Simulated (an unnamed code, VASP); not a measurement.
**Two plane-wave programs on Nb**

```
Nb
1.0
    -1.65553    1.65553    1.65553
     1.65553   -1.65553    1.65553
     1.65553    1.65553   -1.65553
Nb
1
Direct
  0.00000 0.00000 0.00000
```

Alike in both runs: functional PBE; k mesh 18 × 18 × 18; occupations gaussian, width 0.1 eV; no spin polarisation.

The unnamed code relaxed the structure, and its values are those at the end. VASP's run is a single point on that final structure, the one shown.

|  | VASP | unnamed code |
| --- | --- | --- |
| version | VASP 6.6.1 | unnamed code |
| potentials or method | VASP PAW PBE potentials, release 64 (Nb_sv) | scalar-relativistic, plane waves, PAW |
| plane-wave cutoff (eV) | 500 | 420 |
| valence electrons in the cell | 13 | 13 |

VASP gave:

* gap on the k mesh at the Fermi level (eV): none
* pressure (GPa): -0.4

Problem. Which values does the unnamed code return?

Solution. gap on the k mesh at the Fermi level (eV): none; pressure (GPa): 0.0.

A gap of «none» marks a metal or a gap that the smearing closes.

Time and hardware:

|  | unnamed code | VASP |
| --- | --- | --- |
| wall time | 3.7 s | not given |
| run on | 4 threads | 1 core |
| processor | Intel Xeon Platinum 8559C (Emerald Rapids) | Intel Xeon (Emerald Rapids) |
| launch command | `dft run input.yaml --threads 4 --pin off --max-ram 10240MiB --backend cpu --events-out ev --progress --plain --runs-dir out` | `mpirun -np 1 vasp_std > vasp.out` |

Each time is that of a single run on a host shared with other jobs, which can slow it. The unnamed code's time covers its whole relaxation, of 6 steps. The unnamed code was a development build.
